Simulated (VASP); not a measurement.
# Te2Mo in VASP: settings compared

Aim: see how the results for Te2Mo move with the level of theory and the settings. Levels: PBE, r2SCAN. Tasks: single point.

Everything below comes from runs of VASP 6.6.1. Logs are shortened: lines on timing, memory, paths and dates and some standing lists are left out, and cuts for length are marked.

**1. The cell of the first run**

The cell holds a slab with vacuum, 3 atoms: a = 3.561 Å, b = 3.561 Å, c = 31.534 Å, α = 90.00°, β = 90.00°, γ = 120.00°.

**2. Single point, PBE**

Contents of INCAR:

```
SYSTEM = Te2Mo
PREC = Accurate ; ENCUT = 520
EDIFF = 1E-6 ; ISMEAR = -1
SIGMA = 0.02 ; LREAL = .False.
LASPH = .True. ; NELM = 60
ALGO = Normal ; ISIF = 2
LWAVE = .False. ; LCHARG = .False.
LDIPOL = .True. ; IDIPOL = 3
DIPOL = 0.5 0.5 0.285 ; GGA = PE
NBANDS = 20
```

Contents of KPOINTS:

```
regular mesh
0
Gamma
  12 12 1
  0 0 0
```

Contents of POSCAR:

```
Te2Mo
1.0
    3.5613614929      0.0000000000      0.0000000000
   -1.7806807464      3.0842295249      0.0000000000
    0.0000000000      0.0000000000     31.5341825584
Mo Te
1 2
Direct
    0.3333333333      0.6666666667      0.2854045759
    0.6666666667      0.3333333333      0.3421377290
    0.6666666667      0.3333333333      0.2286714229
```

Potentials or basis: VASP PAW PBE potentials, release 64 (Mo_sv, Te).

The run is started by

```sh
cat potpaw_PBE.64/Mo_sv/POTCAR potpaw_PBE.64/Te/POTCAR > POTCAR
mpirun -np 1 vasp_std > vasp.out
```

OUTCAR:

```text
SYSTEM = Te2Mo
   PREC = Accurate
   ENCUT = 520
   EDIFF = 1E-6
   ISMEAR = -1
   LREAL = .False.
   LASPH = .True.
   NELM = 60
   ISIF = 2
   GGA = PE

 ion  position               nearest neighbor table
   1  0.333  0.667  0.285-   3 2.73   3 2.73   3 2.73   2 2.73   2 2.73   2 2.73
   2  0.667  0.333  0.342-   1 2.73   1 2.73   1 2.73   3 3.58
   3  0.667  0.333  0.229-   1 2.73   1 2.73   1 2.73   2 3.58

  LATTYP: Found a hexagonal cell.
 ALAT       =     3.5613614929
 C/A-ratio  =     8.8545301063

  Lattice vectors:

 A1 = (   3.5613614929,   0.0000000000,   0.0000000000)
 A2 = (  -1.7806807464,   3.0842295249,   0.0000000000)
 A3 = (   0.0000000000,   0.0000000000,  31.5341825584)

Analysis of symmetry for initial positions (statically):
=====================================================================
 Subroutine PRICEL returns:
 Original cell was already a primitive cell.

 Routine SETGRP: Setting up the symmetry group for a
 hexagonal supercell.

 Subroutine GETGRP returns: Found 12 space group operations
 (whereof  6 operations were pure point group operations)
 out of a pool of 24 trial point group operations.

The static configuration has the point symmetry C_3v.
 The point group associated with its full space group is D_3h.

Analysis of symmetry for dynamics (positions and initial velocities):
=====================================================================
 Subroutine PRICEL returns:
 Original cell was already a primitive cell.

 Routine SETGRP: Setting up the symmetry group for a
 hexagonal supercell.

 Subroutine GETGRP returns: Found 12 space group operations
 (whereof  6 operations were pure point group operations)
 out of a pool of 24 trial point group operations.

The dynamic configuration has the point symmetry C_3v.
 The point group associated with its full space group is D_3h.

 Subroutine INISYM returns: Found 12 space group operations
 (whereof  6 operations are pure point group operations),
 and found     1 'primitive' translations

----------------------------------------------------------------------------------------

                                     Primitive cell

  volume of cell :     346.3732

  direct lattice vectors                    reciprocal lattice vectors
     3.561361493  0.000000000  0.000000000     0.280791490  0.162115042  0.000000000
    -1.780680746  3.084229525  0.000000000     0.000000000  0.324230085  0.000000000
     0.000000000  0.000000000 31.534182558     0.000000000  0.000000000  0.031711620

  length of vectors
     3.561361493  3.561361493 31.534182558     0.324230085  0.324230085  0.031711620

  position of ions in fractional coordinates (direct lattice)
     0.333333333  0.666666667  0.285404576
     0.666666667  0.333333333  0.342137729
     0.666666667  0.333333333  0.228671423

  ion indices of the primitive-cell ions
   primitive index   ion index
                 1           1
                 2           2
                 3           3

----------------------------------------------------------------------------------------

 KPOINTS: regular mesh

Automatic generation of k-mesh.
 Grid dimensions read from file:
 generate k-points for:   12   12    1

 Generating k-lattice:

  Cartesian coordinates                     Fractional coordinates (reciprocal lattice)
     0.023399291  0.013509587  0.000000000     0.083333333  0.000000000  0.000000000
     0.000000000  0.027019174  0.000000000     0.000000000  0.083333333  0.000000000
     0.000000000  0.000000000  0.031711620     0.000000000  0.000000000  1.000000000

  Length of vectors
     0.027019174  0.027019174  0.031711620

  Shift w.r.t. Gamma in fractional coordinates (k-lattice)
     0.000000000  0.000000000  0.000000000

 Subroutine IBZKPT returns following result:
 ===========================================

 Found     19 irreducible k-points:

 Following reciprocal coordinates:
            Coordinates               Weight
  0.000000  0.000000  0.000000      1.000000
  0.083333  0.000000  0.000000      6.000000
  0.166667  0.000000  0.000000      6.000000
  0.250000  0.000000  0.000000      6.000000
  0.333333  0.000000  0.000000      6.000000
  0.416667  0.000000  0.000000      6.000000
[... 11 lines left out ...]
  0.333333  0.250000  0.000000     12.000000
  0.333333  0.333333  0.000000      2.000000
   k-points           NKPTS =     19   k-points in BZ     NKDIM =     19   number of bands    NBANDS=     20
   number of dos      NEDOS =    301   number of ions     NIONS =      3
   total plane-waves  NPLWV = 188160
   dimension x,y,z NGX =    28 NGY =   28 NGZ =  240
   dimension x,y,z NGXF=    56 NGYF=   56 NGZF=  480
   ions per type =               1   2
   NGX,Y,Z   is equivalent  to a cutoff of  13.07, 13.07, 12.65 a.u.
   NGXF,Y,Z  is equivalent  to a cutoff of  26.14, 26.14, 25.31 a.u.
 SYSTEM =  Te2Mo
   PREC   = accura    normal or accurate (medium, high low for compatibility)
   ISTART =      0    job   : 0-new  1-cont  2-samecut
   ICHARG =      2    charge: 1-file 2-atom 10-const
   ISPIN  =      1    spin polarized calculation?
   LNONCOLLINEAR =      F non collinear calculations
   LSORBIT =      F    spin-orbit coupling
   LASPH  =      T    aspherical Exc in radial PAW
   ENCUT  =  520.0 eV  38.22 Ry    6.18 a.u.   6.62  6.62 58.63*2*pi/ulx,y,z
   NELM   =     60;   NELMIN=  2; NELMDL= -5     # of ELM steps
   EDIFF  = 0.1E-05   stopping-criterion for ELM
   LREAL  =      F    real-space projection
   EDIFFG = 0.1E-04   stopping-criterion for IOM
   NSW    =      0    number of steps for IOM
   IBRION =     -1    ionic relax: 0-MD 1-quasi-New 2-CG
   NFREE  =      0    steps in history (QN), initial steepest desc. (CG)
   ISIF   =      2    stress and relaxation
   ISYM   =      2    0-nonsym 1-usesym 2-fastsym
   POTIM  = 0.5000    time-step for ionic-motion
   TEBEG  =    0.0;   TEEND  =   0.0 temperature during run
   PSTRESS=    0.0 pullay stress
   NELECT =      26.0000    total number of electrons
   NUPDOWN=      -1.0000    fix difference up-down
   EMIN   =  10.00;   EMAX   =-10.00  energy-range for DOS
   EFERMI =   0.00;   METHOD = LEGACY
   ISMEAR =    -1;   SIGMA  =   0.02  broadening in eV -4-tet -1-fermi 0-gaus
   EFERMI_NEDOS =   21; number of points for ismear=-14 and -15
   IALGO  =     38    algorithm
   IMIX   =      4    mixing-type and parameters
     AMIX     =   0.40;   BMIX     =  1.00
     AMIX_MAG =   1.60;   BMIX_MAG =  1.00
  volume/ion in A,a.u.               =     115.46       779.15
  Fermi-wavevector in a.u.,A,eV,Ry     =   0.690586  1.305019  6.488743  0.476909
  Thomas-Fermi vector in A             =   1.771996
   LORBIT       =      0    0 simple, 1 ext, 2 COOP (PROOUT), +10 PAW based schemes
   GGA     = PE    functional components
   LHFCALC =     F    Hartree Fock is set to
   AEXX    =    0.0000 exact exchange contribution
   IVDW    =     0    specifies the selected vdW correction
   LEPSILON=     F    determine dielectric tensor
   LRPA    =     F    only Hartree local field effects (RPA)
 non-spin polarized calculation
  energy-cutoff  :      520.00
  volume of cell :      346.37
 maximum number of plane-waves:      9441
 NGX is ok and might be reduce to    28
   NGX = 13   NGY = 13   NGZ =117

 dipolmoment           0.000000      0.000000     -0.000012 electrons x Angstroem

 number of electron      26.0000001 magnetization

 dipolmoment           0.000000      0.000000      0.000007 electrons x Angstroem

 Free energy of the ion-electron system (eV)
  ---------------------------------------------------
  ext. energy  EPLUGINS =         0.00000000
  ---------------------------------------------------
  free energy    TOTEN  =       -18.02008180 eV

  energy without entropy =      -18.02008180  energy(sigma->0) =      -18.02008180

 E-fermi :  -1.5744     XC(G=0):  -2.6664

 val. band max:       -2.1347649941   @ k =   0.3333   0.3333   0.0000
 cond. band min:      -1.0895091333   @ k =   0.3333   0.3333   0.0000
 fundamental gap:      1.0452558608
 Fermi energy:        -1.5743991005

 k-point     1 :       0.0000    0.0000    0.0000
  band No.  band energies     occupation
      1     -62.8009      2.00000
      2     -36.9448      2.00000
      3     -36.8525      2.00000
      4     -36.8525      2.00000
      5     -14.6671      2.00000
      6     -13.6821      2.00000
[... 12 lines left out ...]
     19       2.3794      0.00000
     20       2.8215      0.00000

 k-point     2 :       0.0833    0.0000    0.0000
  band No.  band energies     occupation
      1     -62.8004      2.00000
      2     -36.9431      2.00000
      3     -36.8602      2.00000
      4     -36.8543      2.00000
      5     -14.5740      2.00000
      6     -13.6186      2.00000
[... 12 lines left out ...]
     19       2.4945      0.00000
     20       2.9365      0.00000

 k-point     3 :       0.1667    0.0000    0.0000
  band No.  band energies     occupation
      1     -62.7988      2.00000
      2     -36.9384      2.00000
      3     -36.8812      2.00000
      4     -36.8592      2.00000
      5     -14.3040      2.00000
      6     -13.4346      2.00000
[... 12 lines left out ...]
     19       2.8263      0.00000
     20       3.2645      0.00000

 k-point     4 :       0.2500    0.0000    0.0000
  band No.  band energies     occupation
      1     -62.7968      2.00000
      2     -36.9321      2.00000
      3     -36.9098      2.00000
      4     -36.8658      2.00000
      5     -13.8883      2.00000
      6     -13.1535      2.00000
[... 12 lines left out ...]
     19       3.3483      0.00000
     20       3.8015      0.00000

 k-point     5 :       0.3333    0.0000    0.0000
  band No.  band energies     occupation
      1     -62.7947      2.00000
      2     -36.9382      2.00000
      3     -36.9257      2.00000
      4     -36.8725      2.00000
      5     -13.3933      2.00000
      6     -12.8254      2.00000
[... 12 lines left out ...]
     19       3.7313      0.00000
     20       3.9045      0.00000

 k-point     6 :       0.4167    0.0000    0.0000
  band No.  band energies     occupation
      1     -62.7932      2.00000
      2     -36.9589      2.00000
      3     -36.9210      2.00000
      4     -36.8774      2.00000
      5     -12.9491      2.00000
      6     -12.5419      2.00000
[... 12 lines left out ...]
     19       3.8658      0.00000
     20       4.1605      0.00000

 k-point     7 :       0.5000    0.0000    0.0000
  band No.  band energies     occupation
      1     -62.7926      2.00000
      2     -36.9664      2.00000
      3     -36.9193      2.00000
      4     -36.8792      2.00000
      5     -12.7593      2.00000
      6     -12.4253      2.00000
[... 12 lines left out ...]
     19       3.8406      0.00000
     20       4.4449      0.00000
[... 162 lines left out ...]
 k-point    15 :       0.3333    0.1667    0.0000
  band No.  band energies     occupation
      1     -62.7926      2.00000
      2     -36.9522      2.00000
      3     -36.9193      2.00000
      4     -36.8935      2.00000
      5     -12.8009      2.00000
      6     -12.4351      2.00000
[... 12 lines left out ...]
     19       4.6768      0.00000
     20       4.6972      0.00000

 k-point    16 :       0.4167    0.1667    0.0000
  band No.  band energies     occupation
      1     -62.7922      2.00000
      2     -36.9572      2.00000
      3     -36.9179      2.00000
      4     -36.8966      2.00000
      5     -12.6339      2.00000
      6     -12.3297      2.00000
[... 12 lines left out ...]
     19       4.7807      0.00000
     20       4.8953      0.00000

 k-point    17 :       0.2500    0.2500    0.0000
  band No.  band energies     occupation
      1     -62.7927      2.00000
      2     -36.9456      2.00000
      3     -36.9193      2.00000
      4     -36.9003      2.00000
      5     -12.8143      2.00000
      6     -12.4383      2.00000
[... 12 lines left out ...]
     19       4.2282      0.00000
     20       4.7496      0.00000

 k-point    18 :       0.3333    0.2500    0.0000
  band No.  band energies     occupation
      1     -62.7919      2.00000
      2     -36.9472      2.00000
      3     -36.9170      2.00000
      4     -36.9114      2.00000
      5     -12.5612      2.00000
      6     -12.2726      2.00000
[... 12 lines left out ...]
     19       3.8211      0.00000
     20       5.0046      0.00000

 k-point    19 :       0.3333    0.3333    0.0000
  band No.  band energies     occupation
      1     -62.7916      2.00000
      2     -36.9395      2.00000
      3     -36.9238      2.00000
      4     -36.9161      2.00000
      5     -12.4705      2.00000
      6     -12.2099      2.00000
[... 12 lines left out ...]
     19       3.0701      0.00000
     20       5.2364      0.00000

------------------------ aborting loop because EDIFF is reached ----------------------------------------

 vacuum level on the upper side and lower side of the slab       (xc-potential included)        -0.006        -0.006

  FORCE on cell =-STRESS in cart. coord.  units (eV):
  Direction    XX          YY          ZZ          XY          YZ          ZX
  --------------------------------------------------------------------------------------
  -------------------------------------------------------------------------------------
  Total        0.1640416      0.1640416      0.8430947      0.0000000      0.0000000      0.0000000
  in kB        0.7587878      0.7587878      3.8998023      0.0000000      0.0000000      0.0000000
  external PRESSURE =       1.8057927 kB  Pullay stress =       0.0000000 kB

 VOLUME and BASIS-vectors are now :
 -----------------------------------------------------------------------------
  energy-cutoff  :      520.00
  volume of cell :      346.37
      direct lattice vectors                 reciprocal lattice vectors
     3.561361493  0.000000000  0.000000000     0.280791490  0.162115042  0.000000000
    -1.780680746  3.084229525  0.000000000     0.000000000  0.324230085  0.000000000
     0.000000000  0.000000000 31.534182558     0.000000000  0.000000000  0.031711620

 POSITION                                       TOTAL-FORCE (eV/Angst)
 -----------------------------------------------------------------------------------
     -0.00000      2.05615      9.00000        -0.000000      0.000000     -0.000000
      1.78068      1.02808     10.78903         0.000000     -0.000000      0.238733
      1.78068      1.02808      7.21097         0.000000     -0.000000     -0.238733
 -----------------------------------------------------------------------------------
    total drift:                                0.000000     -0.000000      0.000095

  FREE ENERGIE OF THE ION-ELECTRON SYSTEM (eV)
  ---------------------------------------------------
  free  energy   TOTEN  =       -18.0200817996 eV

  energy  without entropy=      -18.0200817996  energy(sigma->0) =      -18.02008180

 vacuum level on the upper side and lower side of the slab         2.784         2.783
```

It took 90 s on 1 thread of Intel Xeon 6975P-C (Granite Rapids), shared host; peak memory 0.53 GiB.

What came out:

```
Free energy            : -18.0201 eV
Largest force          : 0.239 eV/Å
Band gap on the k mesh : 1.05 eV, direct
```

Forces on the atoms (eV/Å):
```
Mo   0.000  0.000  0.000
Te   0.000  0.000  0.239
Te   0.000  0.000 -0.239
```

Caveat: spin-orbit coupling is left out, which moves the levels of the heavy elements.

(Continued in part 2 of 2.)
